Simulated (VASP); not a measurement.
# Cs2CaYF6 (Fm-3m) in VASP: single point with r2SCAN

Aim: the single point of Cs2CaYF6 with r2SCAN.

All numbers are computed with VASP 6.6.1; they aren't measurements. Logs are shortened: lines on timing, memory, paths and dates and some standing lists are left out, and cuts for length are marked.

**1. The cell of the first run**

Symmetry: Fm-3m, No. 225, cubic system. Conventional cell: a = 9.167 Å, b = 9.167 Å, c = 9.167 Å, α = 90.00°, β = 90.00°, γ = 90.00°. F (site symmetry 4mm) has 1 Y at 2.28 Å and 1 Ca at 2.30 Å within 3.0 Å. Ca (site symmetry m-3m) has 6 F at 2.30 Å within 3.0 Å. Y (site symmetry m-3m) has 6 F at 2.28 Å within 3.0 Å. Cs (site symmetry -43m) has 12 F at 3.24 Å and 4 Ca at 3.97 Å and 4 Y at 3.97 Å within 4.3 Å.

**2. Single point, r2SCAN**

Contents of POSCAR:

```
Cs2CaYF6
1.0
    0.0000000000      4.5834685922      4.5834685922
    4.5834685922      0.0000000000      4.5834685922
    4.5834685922      4.5834685922      0.0000000000
F Ca Y Cs
6 1 1 2
Direct
    0.7514119304      0.2485880696      0.2485880696
    0.2485880696      0.7514119304      0.2485880696
    0.2485880696      0.7514119304      0.7514119304
    0.7514119304      0.2485880696      0.7514119304
    0.2485880696      0.2485880696      0.7514119304
    0.7514119304      0.7514119304      0.2485880696
    0.5000000000      0.5000000000      0.5000000000
    0.0000000000      0.0000000000      0.0000000000
    0.2500000000      0.2500000000      0.2500000000
    0.7500000000      0.7500000000      0.7500000000
```

Contents of INCAR.step1:

```
PREC = Accurate
ENCUT = 520
ISMEAR = -1
SIGMA = 0.1
LREAL = F
LASPH = T
NELM = 80
NBANDS = 52
GGA = PE
ALGO = Normal
EDIFF = 1E-4
LWAVE = T
LCHARG = F
```

Contents of INCAR.step2:

```
PREC = Accurate
ENCUT = 520
EDIFF = 1E-6
ISMEAR = -1
SIGMA = 0.1
LREAL = F
LASPH = T
NELM = 80
ALGO = Normal
ISIF = 2
LWAVE = F
LCHARG = F
METAGGA = R2SCAN
LMIXTAU = T
NBANDS = 52
ISTART = 1
```

Contents of KPOINTS:

```
regular mesh
0
Gamma
  7 7 7
```

Potentials or basis: VASP PAW PBE potentials, release 64 (F, Ca_sv, Y_sv, Cs_sv).

The run is started by

```
> cat potpaw_PBE.64/F/POTCAR potpaw_PBE.64/Ca_sv/POTCAR potpaw_PBE.64/Y_sv/POTCAR potpaw_PBE.64/Cs_sv/POTCAR > POTCAR
> cp INCAR.step1 INCAR
> mpirun -np 1 vasp_std > vasp.out
> cp INCAR.step2 INCAR
> mpirun -np 1 vasp_std > vasp.out
```

OUTCAR:

```text
PREC = Accurate
   ENCUT = 520
   EDIFF = 1E-6
   ISMEAR = -1
   LREAL = F
   LASPH = T
   NELM = 80
   ISIF = 2
   METAGGA = R2SCAN
   ISTART = 1

 ion  position               nearest neighbor table
   1  0.751  0.249  0.249-   8 2.28   7 2.30
   2  0.249  0.751  0.249-   8 2.28   7 2.30
   3  0.249  0.751  0.751-   8 2.28   7 2.30
   4  0.751  0.249  0.751-   8 2.28   7 2.30
   5  0.249  0.249  0.751-   8 2.28   7 2.30
   6  0.751  0.751  0.249-   8 2.28   7 2.30
   7  0.500  0.500  0.500-   1 2.30   2 2.30   3 2.30   4 2.30   5 2.30   6 2.30
   8  0.000  0.000  0.000-   1 2.28   2 2.28   3 2.28   4 2.28   5 2.28   6 2.28
   9  0.250  0.250  0.250-
  10  0.750  0.750  0.750-

  LATTYP: Found a face centered cubic cell.
 ALAT       =     9.1669371844

  Lattice vectors:

 A1 = (   0.0000000000,   4.5834685922,   4.5834685922)
 A2 = (   4.5834685922,   0.0000000000,   4.5834685922)
 A3 = (   4.5834685922,   4.5834685922,   0.0000000000)

Analysis of symmetry for initial positions (statically):
=====================================================================
 Subroutine PRICEL returns:
 Original cell was already a primitive cell.

 Routine SETGRP: Setting up the symmetry group for a
 face centered cubic supercell.

 Subroutine GETGRP returns: Found 48 space group operations
 (whereof 48 operations were pure point group operations)
 out of a pool of 48 trial point group operations.

The static configuration has the point symmetry O_h .

Analysis of symmetry for dynamics (positions and initial velocities):
=====================================================================
 Subroutine PRICEL returns:
 Original cell was already a primitive cell.

 Routine SETGRP: Setting up the symmetry group for a
 face centered cubic supercell.

 Subroutine GETGRP returns: Found 48 space group operations
 (whereof 48 operations were pure point group operations)
 out of a pool of 48 trial point group operations.

The dynamic configuration has the point symmetry O_h .

 Subroutine INISYM returns: Found 48 space group operations
 (whereof 48 operations are pure point group operations),
 and found     1 'primitive' translations

----------------------------------------------------------------------------------------

                                     Primitive cell

  volume of cell :     192.5807

  direct lattice vectors                    reciprocal lattice vectors
     0.000000000  4.583468592  4.583468592    -0.109087690  0.109087690  0.109087690
     4.583468592  0.000000000  4.583468592     0.109087690 -0.109087690  0.109087690
     4.583468592  4.583468592  0.000000000     0.109087690  0.109087690 -0.109087690

  length of vectors
     6.482003446  6.482003446  6.482003446     0.188945421  0.188945421  0.188945421

  position of ions in fractional coordinates (direct lattice)
     0.751411930  0.248588070  0.248588070
     0.248588070  0.751411930  0.248588070
     0.248588070  0.751411930  0.751411930
     0.751411930  0.248588070  0.751411930
     0.248588070  0.248588070  0.751411930
     0.751411930  0.751411930  0.248588070
     0.500000000  0.500000000  0.500000000
     0.000000000  0.000000000  0.000000000
     0.250000000  0.250000000  0.250000000
     0.750000000  0.750000000  0.750000000

  ion indices of the primitive-cell ions
   primitive index   ion index
                 1           1
                 2           2
                 3           3
                 4           4
                 5           5
                 6           6
                 7           7
                 8           8
                 9           9
                10          10

----------------------------------------------------------------------------------------

 KPOINTS: regular mesh

Automatic generation of k-mesh.
 Grid dimensions read from file:
 generate k-points for:    7    7    7

 Generating k-lattice:

  Cartesian coordinates                     Fractional coordinates (reciprocal lattice)
    -0.015583956  0.015583956  0.015583956     0.142857143  0.000000000  0.000000000
     0.015583956 -0.015583956  0.015583956     0.000000000  0.142857143  0.000000000
     0.015583956  0.015583956 -0.015583956     0.000000000  0.000000000  0.142857143

  Length of vectors
     0.026992203  0.026992203  0.026992203

  Shift w.r.t. Gamma in fractional coordinates (k-lattice)
     0.000000000  0.000000000  0.000000000

 Subroutine IBZKPT returns following result:
 ===========================================

 Found     20 irreducible k-points:

 Following reciprocal coordinates:
            Coordinates               Weight
  0.000000  0.000000  0.000000      1.000000
  0.142857  0.000000  0.000000      8.000000
  0.285714  0.000000  0.000000      8.000000
  0.428571  0.000000  0.000000      8.000000
  0.142857  0.142857  0.000000      6.000000
  0.285714  0.142857  0.000000     24.000000
[... 12 lines left out ...]
 -0.428571  0.428571  0.142857     24.000000
 -0.285714  0.428571  0.142857     24.000000
   k-points           NKPTS =     20   k-points in BZ     NKDIM =     20   number of bands    NBANDS=     52
   number of dos      NEDOS =    301   number of ions     NIONS =     10
   total plane-waves  NPLWV = 110592
   dimension x,y,z NGX =    48 NGY =   48 NGZ =   48
   dimension x,y,z NGXF=    96 NGYF=   96 NGZF=   96
   ions per type =               6   1   1   2
   NGX,Y,Z   is equivalent  to a cutoff of  12.31, 12.31, 12.31 a.u.
   NGXF,Y,Z  is equivalent  to a cutoff of  24.62, 24.62, 24.62 a.u.
 SYSTEM =  unknown system
   PREC   = accura    normal or accurate (medium, high low for compatibility)
   ISTART =      1    job   : 0-new  1-cont  2-samecut
   ICHARG =      0    charge: 1-file 2-atom 10-const
   ISPIN  =      1    spin polarized calculation?
   LNONCOLLINEAR =      F non collinear calculations
   LSORBIT =      F    spin-orbit coupling
   LASPH  =      T    aspherical Exc in radial PAW
   ENCUT  =  520.0 eV  38.22 Ry    6.18 a.u.  12.05 12.05 12.05*2*pi/ulx,y,z
   NELM   =     80;   NELMIN=  2; NELMDL=  0     # of ELM steps
   EDIFF  = 0.1E-05   stopping-criterion for ELM
   LREAL  =      F    real-space projection
   EDIFFG = 0.1E-04   stopping-criterion for IOM
   NSW    =      0    number of steps for IOM
   IBRION =     -1    ionic relax: 0-MD 1-quasi-New 2-CG
   NFREE  =      0    steps in history (QN), initial steepest desc. (CG)
   ISIF   =      2    stress and relaxation
   ISYM   =      2    0-nonsym 1-usesym 2-fastsym
   POTIM  = 0.5000    time-step for ionic-motion
   TEBEG  =    0.0;   TEEND  =   0.0 temperature during run
   PSTRESS=    0.0 pullay stress
   NELECT =      81.0000    total number of electrons
   NUPDOWN=      -1.0000    fix difference up-down
   EMIN   =  10.00;   EMAX   =-10.00  energy-range for DOS
   EFERMI =   0.00;   METHOD = LEGACY
   ISMEAR =    -1;   SIGMA  =   0.10  broadening in eV -4-tet -1-fermi 0-gaus
   EFERMI_NEDOS =   21; number of points for ismear=-14 and -15
   IALGO  =     38    algorithm
   IMIX   =      4    mixing-type and parameters
     AMIX     =   0.40;   BMIX     =  1.00
     AMIX_MAG =   1.60;   BMIX_MAG =  1.00
  volume/ion in A,a.u.               =      19.26       129.96
  Fermi-wavevector in a.u.,A,eV,Ry     =   1.226589  2.317916 20.470231  1.504520
  Thomas-Fermi vector in A             =   2.361584
   LORBIT       =      0    0 simple, 1 ext, 2 COOP (PROOUT), +10 PAW based schemes
   METAGGA = R2SCAN    functional components
   LHFCALC =     F    Hartree Fock is set to
   AEXX    =    0.0000 exact exchange contribution
   IVDW    =     0    specifies the selected vdW correction
   LEPSILON=     F    determine dielectric tensor
   LRPA    =     F    only Hartree local field effects (RPA)
 non-spin polarized calculation
  energy-cutoff  :      520.00
  volume of cell :      192.58
 maximum number of plane-waves:      5204
   NGX = 25   NGY = 25   NGZ = 25

 number of electron      81.0000008 magnetization

 Free energy of the ion-electron system (eV)
  ---------------------------------------------------
  ext. energy  EPLUGINS =         0.00000000
  ---------------------------------------------------
  free energy    TOTEN  =      -130.84757199 eV

  energy without entropy =     -130.65653683  energy(sigma->0) =     -130.75205441

 E-fermi :   6.1952     XC(G=0):  -9.6000

 val. band max:        6.1868464471   @ k =   0.1429   0.0000   0.0000
 cond. band min:       6.2056195359   @ k =   0.2857   0.2857   0.0000
 fundamental gap:      0.0187730888
 Fermi energy:         6.1951973174

 k-point     1 :       0.0000    0.0000    0.0000
  band No.  band energies     occupation
      1     -41.0372      2.00000
      2     -39.4000      2.00000
      3     -23.2617      2.00000
      4     -23.2617      2.00000
      5     -23.2617      2.00000
      6     -22.8849      2.00000
[... 44 lines left out ...]
     51       8.0480      0.00000
     52       8.0480      0.00000

 k-point     2 :       0.1429    0.0000    0.0000
  band No.  band energies     occupation
      1     -41.0372      2.00000
      2     -39.4001      2.00000
      3     -23.2514      2.00000
      4     -23.2459      2.00000
      5     -23.2459      2.00000
      6     -22.8983      2.00000
[... 44 lines left out ...]
     51       8.0672      0.00000
     52       8.1387      0.00000

 k-point     3 :       0.2857    0.0000    0.0000
  band No.  band energies     occupation
      1     -41.0372      2.00000
      2     -39.4001      2.00000
      3     -23.2245      2.00000
      4     -23.2029      2.00000
      5     -23.2029      2.00000
      6     -22.9319      2.00000
[... 44 lines left out ...]
     51       8.1822      0.00000
     52       8.1822      0.00000
[... 826 lines left out ...]
 k-point    19 :      -0.4286    0.4286    0.1429
  band No.  band energies     occupation
      1     -41.0371      2.00000
      2     -39.4001      2.00000
      3     -23.2683      2.00000
      4     -23.2618      2.00000
      5     -23.2114      2.00000
      6     -22.8832      2.00000
[... 44 lines left out ...]
     51       8.5199      0.00000
     52       8.8005      0.00000

 k-point    20 :      -0.2857    0.4286    0.1429
  band No.  band energies     occupation
      1     -41.0371      2.00000
      2     -39.4001      2.00000
      3     -23.2734      2.00000
      4     -23.2566      2.00000
      5     -23.1680      2.00000
      6     -22.9354      2.00000
[... 44 lines left out ...]
     51       8.1694      0.00000
     52       8.5121      0.00000

------------------------ aborting loop because EDIFF is reached ----------------------------------------

  FORCE on cell =-STRESS in cart. coord.  units (eV):
  Direction    XX          YY          ZZ          XY          YZ          ZX
  --------------------------------------------------------------------------------------
  -------------------------------------------------------------------------------------
  Total        0.1180325      0.1180325      0.1180325      0.0000000     -0.0000000      0.0000000
  in kB        0.9819728      0.9819728      0.9819728      0.0000000     -0.0000000      0.0000000
  external PRESSURE =       0.9819728 kB  Pullay stress =       0.0000000 kB

 VOLUME and BASIS-vectors are now :
 -----------------------------------------------------------------------------
  energy-cutoff  :      520.00
  volume of cell :      192.58
      direct lattice vectors                 reciprocal lattice vectors
     0.000000000  4.583468592  4.583468592    -0.109087690  0.109087690  0.109087690
     4.583468592  0.000000000  4.583468592     0.109087690 -0.109087690  0.109087690
     4.583468592  4.583468592  0.000000000     0.109087690  0.109087690 -0.109087690

 POSITION                                       TOTAL-FORCE (eV/Angst)
 -----------------------------------------------------------------------------------
      2.27879      4.58347      4.58347        -0.058740      0.000000      0.000000
      4.58347      2.27879      4.58347         0.000000     -0.058740      0.000000
      6.88815      4.58347      4.58347         0.058740      0.000000      0.000000
      4.58347      6.88815      4.58347         0.000000      0.058740      0.000000
      4.58347      4.58347      2.27879         0.000000      0.000000     -0.058740
      4.58347      4.58347      6.88815         0.000000      0.000000      0.058740
      4.58347      4.58347      4.58347         0.000000      0.000000      0.000000
      0.00000      0.00000      0.00000         0.000000      0.000000      0.000000
      2.29173      2.29173      2.29173        -0.000000     -0.000000      0.000000
      6.87520      6.87520      6.87520        -0.000000     -0.000000     -0.000000
 -----------------------------------------------------------------------------------
    total drift:                               -0.000000     -0.000000     -0.000000

  FREE ENERGIE OF THE ION-ELECTRON SYSTEM (eV)
  ---------------------------------------------------
  free  energy   TOTEN  =      -130.8475719887 eV

  energy  without entropy=     -130.6565368289  energy(sigma->0) =     -130.75205441
```

Wall time 8.6 min (1 thread of Intel Xeon Platinum 8488C (Sapphire Rapids), shared host); peak memory 0.49 GiB.

What came out:

```
Free energy            : -130.8476 eV
Pressure               : 0.1 GPa
Largest force          : 0.059 eV/Å
Band gap on the k mesh : zero (an odd number of electrons rules out a gap without spin polarisation)
```

Forces on the atoms (eV/Å):
```
F   -0.059  0.000  0.000
F    0.000 -0.059  0.000
F    0.059  0.000  0.000
F    0.000  0.059  0.000
F    0.000  0.000 -0.059
F    0.000  0.000  0.059
Ca   0.000  0.000  0.000
Y    0.000  0.000  0.000
Cs   0.000  0.000  0.000
Cs   0.000  0.000  0.000
```

Caveat: the PAW data sets were made with another functional, which shifts forces and pressure a little; spin-orbit coupling is left out, which moves the levels of the heavy elements; an odd number of electrons without spin polarisation forces a metal; a magnetic or distorted state may lie lower.
